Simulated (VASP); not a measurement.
# InSb in VASP: relaxation of the atoms with PBE+D3(BJ)

Aim: the relaxation of the atoms of InSb with PBE+D3(BJ).

Program: VASP 6.6.1. These are calculated values, not measurements. Logs are shortened: lines on timing, memory, paths and dates and some standing lists are left out, and cuts for length are marked.

### 1 The cell of the first run

The cell holds a slab with vacuum, 12 atoms: a = 9.259 Å, b = 6.547 Å, c = 20.629 Å, α = 90.00°, β = 90.00°, γ = 90.00°.

### 2 Relaxation of the atoms, PBE+D3(BJ)

Contents of INCAR:

```
  PREC = Accurate
  ENCUT = 520
  EDIFF = 1E-6
  ISMEAR = 0
  SIGMA = 0.1
  LREAL = False
  LASPH = True
  NELM = 80
  ALGO = Normal
  ISIF = 2
  LWAVE = False
  LCHARG = False
  LDIPOL = True
  IDIPOL = 3
  DIPOL = 0.5 0.5 0.500
  GGA = PE
  IVDW = 12
  IBRION = 2
  NSW = 90
  EDIFFG = -0.03
  KPAR = 2
```

Contents of KPOINTS:

```
regular mesh
0
Gamma
  2 3 1
```

Contents of POSCAR:

```
InSb
1.0
    9.2586444710      0.0000000000      0.0000000000
    0.0000000000      6.5468502901      0.0000000000
    0.0000000000      0.0000000000     20.6293222355
In Sb
6 6
Selective dynamics
Direct
    0.2500000000      0.5000000000      0.3877975199  F F F
    0.7500000000      0.5000000000      0.3877975199  F F F
    0.5000000000      0.0000000000      0.5000000000  T T T
    0.0000000000      0.0000000000      0.5000000000  T T T
    0.7500000000      0.5000000000      0.6122024801  T T T
    0.2500000000      0.5000000000      0.6122024801  T T T
    0.5000000000      0.2500000000      0.3877975199  F F F
    0.0000000000      0.2500000000      0.3877975199  F F F
    0.7500000000      0.7500000000      0.5000000000  T T T
    0.2500000000      0.7500000000      0.5000000000  T T T
    0.0000000000      0.2500000000      0.6122024801  T T T
    0.5000000000      0.2500000000      0.6122024801  T T T
```

Potentials or basis: VASP PAW PBE potentials, release 64 (In_d, Sb).

Run with:

```console
$ cat potpaw_PBE.64/In_d/POTCAR potpaw_PBE.64/Sb/POTCAR > POTCAR
$ mpirun -np 4 vasp_std > vasp.out
```

OUTCAR:

```text
PREC = Accurate
   ENCUT = 520
   EDIFF = 1E-6
   ISMEAR = 0
   LREAL = False
   LASPH = True
   NELM = 80
   ISIF = 2
   GGA = PE
   IVDW = 12
   IBRION = 2
   NSW = 90
   EDIFFG = -0.03
 IVDW          = 12

 ion  position               nearest neighbor table
   1  0.250  0.500  0.388-  10 2.83   8 2.83   7 2.83
   2  0.750  0.500  0.388-   9 2.83   8 2.83   7 2.83
   3  0.500  0.000  0.500-   7 2.83  12 2.83  10 2.83   9 2.83
   4  0.000  0.000  0.500-   8 2.83  11 2.83  10 2.83   9 2.83
   5  0.750  0.500  0.612-   9 2.83  11 2.83  12 2.83
   6  0.250  0.500  0.612-  10 2.83  11 2.83  12 2.83
   7  0.500  0.250  0.388-   3 2.83   2 2.83   1 2.83
   8  0.000  0.250  0.388-   4 2.83   2 2.83   1 2.83
   9  0.750  0.750  0.500-   2 2.83   5 2.83   4 2.83   3 2.83
  10  0.250  0.750  0.500-   1 2.83   6 2.83   4 2.83   3 2.83
  11  0.000  0.250  0.612-   4 2.83   5 2.83   6 2.83
  12  0.500  0.250  0.612-   3 2.83   5 2.83   6 2.83
[... 8 lines left out ...]
 A1 = (   0.0000000000,  -6.5468502901,   0.0000000000)
 A2 = (   9.2586444710,   0.0000000000,   0.0000000000)
 A3 = (   0.0000000000,   0.0000000000,  20.6293222355)

Analysis of symmetry for initial positions (statically):
=====================================================================
 Subroutine PRICEL returns following result:

  LATTYP: Found a simple orthorhombic cell.
 ALAT       =     4.6293222355
 B/A-ratio  =     1.4142135624
 C/A-ratio  =     4.4562294837
[... 12 lines left out ...]
 Subroutine GETGRP returns: Found  4 space group operations
 (whereof  4 operations were pure point group operations)
 out of a pool of  8 trial point group operations.

The static configuration has the point symmetry C_2v.

Analysis of symmetry for dynamics (positions and initial velocities):
=====================================================================
 Subroutine PRICEL returns following result:

  LATTYP: Found a simple orthorhombic cell.
 ALAT       =     4.6293222355
 B/A-ratio  =     1.4142135624
 C/A-ratio  =     4.4562294837
[... 12 lines left out ...]
 Subroutine GETGRP returns: Found  4 space group operations
 (whereof  4 operations were pure point group operations)
 out of a pool of  8 trial point group operations.

The dynamic configuration has the point symmetry C_2v.

Analysis of constrained symmetry for selective dynamics:
=====================================================================
 Subroutine PRICEL returns following result:

  LATTYP: Found a simple orthorhombic cell.
 ALAT       =     4.6293222355
 B/A-ratio  =     1.4142135624
 C/A-ratio  =     4.4562294837
[... 12 lines left out ...]
 Subroutine GETGRP returns: Found  2 space group operations
 (whereof  2 operations were pure point group operations)
 out of a pool of  8 trial point group operations.

The constrained configuration has the point symmetry C_1h.

 Subroutine INISYM returns: Found  2 space group operations
 (whereof  2 operations are pure point group operations),
 and found     2 'primitive' translations

----------------------------------------------------------------------------------------

                                     Primitive cell

  volume of cell :     625.2228

  direct lattice vectors                    reciprocal lattice vectors
     4.629322236  0.000000000  0.000000000     0.216014343  0.000000000  0.000000000
     0.000000000  6.546850290  0.000000000     0.000000000  0.152745207  0.000000000
     0.000000000  0.000000000 20.629322235     0.000000000  0.000000000  0.048474690

  length of vectors
     4.629322236  6.546850290 20.629322235     0.216014343  0.152745207  0.048474690

  position of ions in fractional coordinates (direct lattice)
     0.500000000  0.500000000  0.387797520
     0.000000000  0.000000000  0.500000000
     0.500000000  0.500000000  0.612202480
     0.000000000  0.250000000  0.387797520
     0.500000000  0.750000000  0.500000000
     0.000000000  0.250000000  0.612202480

  ion indices of the primitive-cell ions
   primitive index   ion index
                 1           1
                 2           3
                 3           6
                 4           7
                 5          10
                 6          11
[... 24 lines left out ...]

 Found      4 irreducible k-points:

 Following reciprocal coordinates:
            Coordinates               Weight
  0.000000  0.000000  0.000000      1.000000
  0.500000  0.000000  0.000000      1.000000
  0.000000  0.333333  0.000000      2.000000
  0.500000  0.333333  0.000000      2.000000
   k-points           NKPTS =      4   k-points in BZ     NKDIM =      4   number of bands    NBANDS=     64
   number of dos      NEDOS =    301   number of ions     NIONS =     12
   total plane-waves  NPLWV = 560000
   dimension x,y,z NGX =    70 NGY =   50 NGZ =  160
   dimension x,y,z NGXF=   140 NGYF=  100 NGZF=  320
   ions per type =               6   6
   NGX,Y,Z   is equivalent  to a cutoff of  12.57, 12.70, 12.89 a.u.
   NGXF,Y,Z  is equivalent  to a cutoff of  25.14, 25.39, 25.79 a.u.
 SYSTEM =  unknown system
   PREC   = accura    normal or accurate (medium, high low for compatibility)
   ISTART =      0    job   : 0-new  1-cont  2-samecut
   ICHARG =      2    charge: 1-file 2-atom 10-const
   ISPIN  =      1    spin polarized calculation?
   LNONCOLLINEAR =      F non collinear calculations
   LSORBIT =      F    spin-orbit coupling
   LASPH  =      T    aspherical Exc in radial PAW
   ENCUT  =  520.0 eV  38.22 Ry    6.18 a.u.  17.21 12.17 38.36*2*pi/ulx,y,z
   NELM   =     80;   NELMIN=  2; NELMDL= -5     # of ELM steps
   EDIFF  = 0.1E-05   stopping-criterion for ELM
   LREAL  =      F    real-space projection
   EDIFFG = -.3E-01   stopping-criterion for IOM
   NSW    =     90    number of steps for IOM
   IBRION =      2    ionic relax: 0-MD 1-quasi-New 2-CG
   NFREE  =      1    steps in history (QN), initial steepest desc. (CG)
   ISIF   =      2    stress and relaxation
   ISYM   =      2    0-nonsym 1-usesym 2-fastsym
   POTIM  = 0.5000    time-step for ionic-motion
   TEBEG  =    0.0;   TEEND  =   0.0 temperature during run
   PSTRESS=    0.0 pullay stress
   NELECT =     108.0000    total number of electrons
   NUPDOWN=      -1.0000    fix difference up-down
   EMIN   =  10.00;   EMAX   =-10.00  energy-range for DOS
   EFERMI =   0.00;   METHOD = LEGACY
   ISMEAR =     0;   SIGMA  =   0.10  broadening in eV -4-tet -1-fermi 0-gaus
   EFERMI_NEDOS =   21; number of points for ismear=-14 and -15
   IALGO  =     38    algorithm
   IMIX   =      4    mixing-type and parameters
     AMIX     =   0.40;   BMIX     =  1.00
     AMIX_MAG =   1.60;   BMIX_MAG =  1.00
  volume/ion in A,a.u.               =     104.20       703.20
  Fermi-wavevector in a.u.,A,eV,Ry     =   0.723649  1.367498  7.124929  0.523668
  Thomas-Fermi vector in A             =   1.813919
   LORBIT       =      0    0 simple, 1 ext, 2 COOP (PROOUT), +10 PAW based schemes
   GGA     = PE    functional components
   LHFCALC =     F    Hartree Fock is set to
   AEXX    =    0.0000 exact exchange contribution
   IVDW    =    12    specifies the selected vdW correction
   LEPSILON=     F    determine dielectric tensor
   LRPA    =     F    only Hartree local field effects (RPA)
 conjugate gradient relaxation of ions
 non-spin polarized calculation
 Gauss-broadening in eV      SIGMA  =   0.10
  energy-cutoff  :      520.00
  volume of cell :     1250.45
 maximum number of plane-waves:     33674
 NGX is ok and might be reduce to    70

--------------------------------------- Ionic step        1  -------------------------------------------

 number of electron     108.0000032 magnetization

 Free energy of the ion-electron system (eV)
  ---------------------------------------------------
  ext. energy  EPLUGINS =         0.00000000
  ---------------------------------------------------
  free energy    TOTEN  =       -36.54707488 eV

  energy without entropy =      -36.49484000  energy(sigma->0) =      -36.52095744

------------------------ aborting loop because EDIFF is reached ----------------------------------------

 Edisp (eV)   -2.46959

 E8    (eV) :    -1.2383
[... 85 lines left out ...]
  FREE ENERGIE OF THE ION-ELECTRON SYSTEM (eV)
  ---------------------------------------------------
  free  energy   TOTEN  =       -39.1600498868 eV

  energy  without entropy=      -39.1077939694  energy(sigma->0) =      -39.13392193

 dipolmoment           0.000000      0.000000     -0.014406 electrons x Angstroem

--------------------------------------- Ionic step        3  -------------------------------------------

 number of electron     108.0000026 magnetization

------------------------ aborting loop because EDIFF is reached ----------------------------------------
[... 39 lines left out ...]
  FREE ENERGIE OF THE ION-ELECTRON SYSTEM (eV)
  ---------------------------------------------------
  free  energy   TOTEN  =       -39.4941134239 eV

  energy  without entropy=      -39.4465102224  energy(sigma->0) =      -39.47031182

 vacuum level on the upper side and lower side of the slab       (xc-potential included)        -0.067        -0.215

[... ionic steps 4 to 31 ...]

--------------------------------------- Ionic step       32  -------------------------------------------

 number of electron     108.0000023 magnetization

------------------------ aborting loop because EDIFF is reached ----------------------------------------
[... 95 lines left out ...]
--------------------------------------- Ionic step       34  -------------------------------------------

 number of electron     108.0000028 magnetization

 dipolmoment           0.000000      0.000000      0.059293 electrons x Angstroem

 Free energy of the ion-electron system (eV)
  ---------------------------------------------------
  ext. energy  EPLUGINS =         0.00000000
  ---------------------------------------------------
  free energy    TOTEN  =       -38.10074199 eV

  energy without entropy =      -38.08885548  energy(sigma->0) =      -38.09479874

 E-fermi :  -1.2596     XC(G=0):  -3.5579

 val. band max:       -1.3346982005   @ k =   0.0000   0.0000   0.0000
 cond. band min:      -1.1559775141   @ k =   0.0000   0.3333   0.0000
 fundamental gap:      0.1787206864
 Fermi energy:        -1.2596195844

 k-point     1 :       0.0000    0.0000    0.0000
  band No.  band energies     occupation
      1     -16.0384      2.00000
      2     -16.0295      2.00000
      3     -15.9957      2.00000
      4     -15.9843      2.00000
      5     -15.9788      2.00000
      6     -15.9759      2.00000
[... 257 lines left out ...]
     63       1.8556      0.00000
     64       1.8556      0.00000

------------------------ aborting loop because EDIFF is reached ----------------------------------------

 vacuum level on the upper side and lower side of the slab       (xc-potential included)         0.081        -0.091

 Edisp (eV)   -2.44899

 E8    (eV) :    -1.2269

  FORCE on cell =-STRESS in cart. coord.  units (eV):
  Direction    XX          YY          ZZ          XY          YZ          ZX
  --------------------------------------------------------------------------------------
  -------------------------------------------------------------------------------------
  Total      -2.88322    -4.92544    -0.30509     0.00000     0.11251     0.00000
  in kB      -3.69422    -6.31089    -0.39090     0.00000     0.14416     0.00000
  external pressure =       -3.47 kB  Pullay stress =        0.00 kB
[... 27 lines left out ...]
  FREE ENERGIE OF THE ION-ELECTRON SYSTEM (eV)
  ---------------------------------------------------
  free  energy   TOTEN  =       -40.5497283828 eV

  energy  without entropy=      -40.5378418769  energy(sigma->0) =      -40.54378513

 reached required accuracy - stopping structural energy minimisation

 vacuum level on the upper side and lower side of the slab         3.180         3.003
```

It took 1.5 h on 4 MPI ranks of Intel Xeon Platinum 8488C (Sapphire Rapids), shared host; peak memory 0.79 GiB.

What came out:

```yaml
Free_energy: -40.5497 eV
Energy_gained_by_relaxing: 127.8 meV/atom
Ionic_steps: 34
Band_gap_on_the_k_mesh: 0.18 eV
Dispersion_energy_per_atom: -0.204 eV
```

The path:
```tsv
step	energy change (eV)	largest force on free atoms (eV/Å)	pressure (GPa)
1	0.0000	0.8303	0.03
2	-0.1434	0.7417	0.03
3	-0.4774	0.7319	0.00
4	-0.6814	1.2717	-0.05
5	-0.7810	1.2598	-0.12
6	-0.9808	1.2129	-0.33
7	-0.8118	1.2819	-0.78
8	-1.0150	1.1822	-0.46
9	-1.1648	0.9261	-0.49
10	-1.3821	0.2859	-0.49
11	-1.3824	0.2784	-0.48
12	-1.3942	0.1933	-0.49
13	-1.4110	0.2373	-0.50
14	-1.4236	0.2032	-0.48
15	-1.4487	0.1725	-0.43
16	-1.4407	0.4806	-0.33
17	-1.4549	0.2938	-0.39
18	-1.4637	0.2699	-0.38
19	-1.4852	0.1956	-0.36
20	-1.5044	0.2031	-0.29
21	-1.5136	0.1298	-0.27
22	-1.5201	0.1063	-0.26
23	-1.5204	0.1270	-0.26
24	-1.5240	0.0533	-0.28
25	-1.5241	0.0576	-0.28
26	-1.5260	0.0524	-0.29
27	-1.5279	0.0862	-0.31
28	-1.5294	0.0547	-0.32
29	-1.5306	0.0456	-0.34
30	-1.5295	0.1203	-0.37
31	-1.5307	0.0602	-0.35
32	-1.5322	0.0323	-0.35
33	-1.5325	0.0468	-0.35
34	-1.5331	0.0257	-0.35
```

Final structure:
```
In Sb
1.0
     9.25864    0.00000    0.00000
     0.00000    6.54685    0.00000
     0.00000    0.00000   20.62932
In Sb
6 6
Direct
  0.25000 0.50000 0.38780
  0.75000 0.50000 0.38780
  0.50000 0.07130 0.51512
  0.00000 0.07130 0.51512
  0.75000 0.49680 0.58182
  0.25000 0.49680 0.58182
  0.50000 0.25000 0.38780
  0.00000 0.25000 0.38780
  0.75000 0.81900 0.48771
  0.25000 0.81900 0.48771
  0.00000 0.29845 0.63291
  0.50000 0.29845 0.63291
```

Caveat: semilocal functionals underestimate gaps, and a narrow one can read as zero; spin-orbit coupling is left out, which moves the levels of the heavy elements.
